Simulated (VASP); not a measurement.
# GaP (Cm) in VASP: further runs, part 2 of 2

VASP 6.6.1. Earlier steps stand in the parts before.

## Step 4: Single point, PBE

File INCAR:

```
SYSTEM = GaP
  ALGO = Normal
  EDIFF = 1E-7
  ENCUT = 520
  GGA = PE
  ISIF = 2
  ISMEAR = 0
  LASPH = .TRUE.
  LCHARG = .FALSE.
  LREAL = .FALSE.
  LWAVE = .FALSE.
  NBANDS = 16
  NELM = 60
  PREC = Accurate
  SIGMA = 0.01
```

File KPOINTS:

```
k-points
0
G
  6 6 6
  0 0 0
```

File POSCAR:

```
GaP
1.0
    0.0000000000      2.7252500000      2.7252500000
    2.7252500000      0.0000000000      2.7252500000
    2.7252500000      2.7252500000      0.0000000000
Ga P
1 1
Direct
    0.0000000000      0.0000000000      0.0000000000
    0.2500000000      0.2800000000      0.2500000000
```

Potentials or basis: VASP PAW PBE potentials, release 64 (Ga_d, P).

Started as:

```console
> cat potpaw_PBE.64/Ga_d/POTCAR potpaw_PBE.64/P/POTCAR > POTCAR
> mpirun -np 1 vasp_std > vasp.out
```

OUTCAR:

```text
SYSTEM = GaP
   EDIFF = 1E-7
   ENCUT = 520
   GGA = PE
   ISIF = 2
   ISMEAR = 0
   LASPH = .TRUE.
   LREAL = .FALSE.
   NELM = 60
   PREC = Accurate

 ion  position               nearest neighbor table
   1  0.000  0.000  0.000-   2 2.27   2 2.36   2 2.36   2 2.46
   2  0.250  0.280  0.250-   1 2.27   1 2.36   1 2.36   1 2.46

  LATTYP: Found a face centered cubic cell.
 ALAT       =     5.4505000000

  Lattice vectors:

 A1 = (   0.0000000000,   2.7252500000,   2.7252500000)
 A2 = (   2.7252500000,   0.0000000000,   2.7252500000)
 A3 = (   2.7252500000,   2.7252500000,   0.0000000000)

Analysis of symmetry for initial positions (statically):
=====================================================================
 Subroutine PRICEL returns:
 Original cell was already a primitive cell.

 Routine SETGRP: Setting up the symmetry group for a
 face centered cubic supercell.

 Subroutine GETGRP returns: Found  2 space group operations
 (whereof  2 operations were pure point group operations)
 out of a pool of 48 trial point group operations.

The static configuration has the point symmetry C_1h.

Analysis of symmetry for dynamics (positions and initial velocities):
=====================================================================
 Subroutine PRICEL returns:
 Original cell was already a primitive cell.

 Routine SETGRP: Setting up the symmetry group for a
 face centered cubic supercell.

 Subroutine GETGRP returns: Found  2 space group operations
 (whereof  2 operations were pure point group operations)
 out of a pool of 48 trial point group operations.

The dynamic configuration has the point symmetry C_1h.

 Subroutine INISYM returns: Found  2 space group operations
 (whereof  2 operations are pure point group operations),
 and found     1 'primitive' translations

----------------------------------------------------------------------------------------

                                     Primitive cell

  volume of cell :      40.4808

  direct lattice vectors                    reciprocal lattice vectors
     0.000000000  2.725250000  2.725250000    -0.183469406  0.183469406  0.183469406
     2.725250000  0.000000000  2.725250000     0.183469406 -0.183469406  0.183469406
     2.725250000  2.725250000  0.000000000     0.183469406  0.183469406 -0.183469406

  length of vectors
     3.854085511  3.854085511  3.854085511     0.317778334  0.317778334  0.317778334

  position of ions in fractional coordinates (direct lattice)
     0.000000000  0.000000000  0.000000000
     0.250000000  0.280000000  0.250000000

  ion indices of the primitive-cell ions
   primitive index   ion index
                 1           1
                 2           2

----------------------------------------------------------------------------------------

 KPOINTS: k-points

Automatic generation of k-mesh.
 Grid dimensions read from file:
 generate k-points for:    6    6    6

 Generating k-lattice:

  Cartesian coordinates                     Fractional coordinates (reciprocal lattice)
    -0.030578234  0.030578234  0.030578234     0.166666667  0.000000000  0.000000000
     0.030578234 -0.030578234  0.030578234     0.000000000  0.166666667  0.000000000
     0.030578234  0.030578234 -0.030578234     0.000000000  0.000000000  0.166666667

  Length of vectors
     0.052963056  0.052963056  0.052963056

  Shift w.r.t. Gamma in fractional coordinates (k-lattice)
     0.000000000  0.000000000  0.000000000

 Subroutine IBZKPT returns following result:
 ===========================================

 Found     68 irreducible k-points:

 Following reciprocal coordinates:
            Coordinates               Weight
  0.000000  0.000000  0.000000      1.000000
  0.166667  0.000000  0.000000      4.000000
  0.000000  0.166667  0.000000      2.000000
  0.166667  0.166667  0.166667      2.000000
  0.333333  0.000000  0.000000      4.000000
  0.000000  0.333333  0.000000      2.000000
[... 16 lines left out ...]
  0.166667  0.166667 -0.333333      4.000000
  0.500000  0.333333  0.500000      2.000000
 [... further k-points ...]
   k-points           NKPTS =     68   k-points in BZ     NKDIM =     68   number of bands    NBANDS=     16
   number of dos      NEDOS =    301   number of ions     NIONS =      2
   total plane-waves  NPLWV =  27000
   dimension x,y,z NGX =    30 NGY =   30 NGZ =   30
   dimension x,y,z NGXF=    60 NGYF=   60 NGZF=   60
   ions per type =               1   1
   NGX,Y,Z   is equivalent  to a cutoff of  12.94, 12.94, 12.94 a.u.
   NGXF,Y,Z  is equivalent  to a cutoff of  25.88, 25.88, 25.88 a.u.
 SYSTEM =  GaP
   PREC   = accura    normal or accurate (medium, high low for compatibility)
   ISTART =      0    job   : 0-new  1-cont  2-samecut
   ICHARG =      2    charge: 1-file 2-atom 10-const
   ISPIN  =      1    spin polarized calculation?
   LNONCOLLINEAR =      F non collinear calculations
   LSORBIT =      F    spin-orbit coupling
   LASPH  =      T    aspherical Exc in radial PAW
   ENCUT  =  520.0 eV  38.22 Ry    6.18 a.u.   7.17  7.17  7.17*2*pi/ulx,y,z
   NELM   =     60;   NELMIN=  2; NELMDL= -5     # of ELM steps
   EDIFF  = 0.1E-06   stopping-criterion for ELM
   LREAL  =      F    real-space projection
   EDIFFG = 0.1E-05   stopping-criterion for IOM
   NSW    =      0    number of steps for IOM
   IBRION =     -1    ionic relax: 0-MD 1-quasi-New 2-CG
   NFREE  =      0    steps in history (QN), initial steepest desc. (CG)
   ISIF   =      2    stress and relaxation
   ISYM   =      2    0-nonsym 1-usesym 2-fastsym
   POTIM  = 0.5000    time-step for ionic-motion
   TEBEG  =    0.0;   TEEND  =   0.0 temperature during run
   PSTRESS=    0.0 pullay stress
   NELECT =      18.0000    total number of electrons
   NUPDOWN=      -1.0000    fix difference up-down
   EMIN   =  10.00;   EMAX   =-10.00  energy-range for DOS
   EFERMI =   0.00;   METHOD = LEGACY
   ISMEAR =     0;   SIGMA  =   0.01  broadening in eV -4-tet -1-fermi 0-gaus
   EFERMI_NEDOS =   21; number of points for ismear=-14 and -15
   IALGO  =     38    algorithm
   IMIX   =      4    mixing-type and parameters
     AMIX     =   0.40;   BMIX     =  1.00
     AMIX_MAG =   1.60;   BMIX_MAG =  1.00
  volume/ion in A,a.u.               =      20.24       136.59
  Fermi-wavevector in a.u.,A,eV,Ry     =   1.249538  2.361284 21.243377  1.561344
  Thomas-Fermi vector in A             =   2.383574
   LORBIT       =      0    0 simple, 1 ext, 2 COOP (PROOUT), +10 PAW based schemes
   GGA     = PE    functional components
   LHFCALC =     F    Hartree Fock is set to
   AEXX    =    0.0000 exact exchange contribution
   IVDW    =     0    specifies the selected vdW correction
   LEPSILON=     F    determine dielectric tensor
   LRPA    =     F    only Hartree local field effects (RPA)
 non-spin polarized calculation
 Gauss-broadening in eV      SIGMA  =   0.01
  energy-cutoff  :      520.00
  volume of cell :       40.48
 maximum number of plane-waves:      1113
 NGX is ok and might be reduce to    30
   NGX = 15   NGY = 15   NGZ = 15

 number of electron      17.9999989 magnetization

 Free energy of the ion-electron system (eV)
  ---------------------------------------------------
  ext. energy  EPLUGINS =         0.00000000
  ---------------------------------------------------
  free energy    TOTEN  =        -9.03510262 eV

  energy without entropy =       -9.03510262  energy(sigma->0) =       -9.03510262

 E-fermi :   5.0676     XC(G=0):  -9.8309

 val. band max:        4.9733155370   @ k =   0.0000   0.0000   0.0000
 cond. band min:       6.1476307641   @ k =   0.5000   0.5000   0.5000
 fundamental gap:      1.1743152271
 Fermi energy:         5.0676055328

 k-point     1 :       0.0000    0.0000    0.0000
  band No.  band energies     occupation
      1      -9.9543      2.00000
      2      -9.9258      2.00000
      3      -9.9186      2.00000
      4      -9.8289      2.00000
      5      -9.8282      2.00000
      6      -7.8328      2.00000
[... 8 lines left out ...]
     15      14.4396      0.00000
     16      14.4504      0.00000

 k-point     2 :       0.1667    0.0000    0.0000
  band No.  band energies     occupation
      1      -9.9645      2.00000
      2      -9.9282      2.00000
      3      -9.9109      2.00000
      4      -9.8289      2.00000
      5      -9.8280      2.00000
      6      -7.4798      2.00000
[... 8 lines left out ...]
     15      13.6445      0.00000
     16      14.7077      0.00000
[... 387 lines left out ...]
      5      -9.8190      2.00000
      6      -5.6385      2.00000
[... 8 lines left out ...]
     15      16.1657      0.00000
     16      17.0611      0.00000

 k-point    24 :       0.5000    0.3333    0.5000
  band No.  band energies     occupation
      1     -10.0151      2.00000
      2      -9.9113      2.00000
      3      -9.8944      2.00000
      4      -9.8331      2.00000
      5      -9.8185      2.00000
      6      -5.7329      2.00000
[... 8 lines left out ...]
     15      16.5348      0.00000
     16      16.9073      0.00000

 [... further k-points ...]
[... 5 lines left out ...]
  --------------------------------------------------------------------------------------
  -------------------------------------------------------------------------------------
  Total        0.7251930      0.8018456      0.7251930     -0.6391756     -0.6391756      0.1522311
  in kB       28.7021954     31.7360065     28.7021954    -25.2977398    -25.2977404      6.0251106
  external PRESSURE =      29.7134658 kB  Pullay stress =       0.0000000 kB

 VOLUME and BASIS-vectors are now :
 -----------------------------------------------------------------------------
  energy-cutoff  :      520.00
  volume of cell :       40.48
      direct lattice vectors                 reciprocal lattice vectors
     0.000000000  2.725250000  2.725250000    -0.183469406  0.183469406  0.183469406
     2.725250000  0.000000000  2.725250000     0.183469406 -0.183469406  0.183469406
     2.725250000  2.725250000  0.000000000     0.183469406  0.183469406 -0.183469406

 POSITION                                       TOTAL-FORCE (eV/Angst)
 -----------------------------------------------------------------------------------
      0.00000      0.00000      0.00000         0.825070     -0.205464      0.825070
      1.44438      1.36262      1.44438        -0.825070      0.205464     -0.825070
 -----------------------------------------------------------------------------------
    total drift:                               -0.000015      0.000004     -0.000015

  FREE ENERGIE OF THE ION-ELECTRON SYSTEM (eV)
  ---------------------------------------------------
  free  energy   TOTEN  =        -9.0351026187 eV

  energy  without entropy=       -9.0351026187  energy(sigma->0) =       -9.03510262
```

Run time: 35 s. Hardware: 1 thread of Intel Xeon Platinum 8488C (Sapphire Rapids), shared host; peak memory 0.19 GiB.

Results:

| Property | Result |
| --- | --- |
| Free energy | -9.0351 eV |
| Pressure | 3.0 GPa |
| Largest force | 1.185 eV/Å |
| Band gap on the k mesh | 1.17 eV, indirect (least direct gap 1.51 eV) |

Forces on the atoms (eV/Å):
```
Ga   0.825 -0.205  0.825
P   -0.825  0.205 -0.825
```

Levels at points of the mesh, in eV from the valence-band top:
```tsv
k point	band 7	band 8	band 9	band 10	band 11	band 12
(0.00, 0.00, 0.00)	-0.68	-0.30	0.00	1.51	3.42	3.54
(0.50, 0.00, 0.00)	-6.95	-1.73	-1.12	1.34	3.98	4.83
(0.00, 0.50, 0.00)	-7.31	-1.56	-1.23	1.54	4.30	4.78
(0.50, 0.50, 0.50)	-6.60	-1.66	-1.29	1.17	4.01	4.52
(0.50, 0.50, 0.00)	-7.06	-3.10	-2.88	1.18	1.63	10.19
(0.50, 0.00, 0.50)	-7.10	-3.00	-2.95	1.31	1.49	10.28
```

Caveat: forces of over 1 eV/Å act on the atoms, so gaps and moduli don't describe the material at rest.
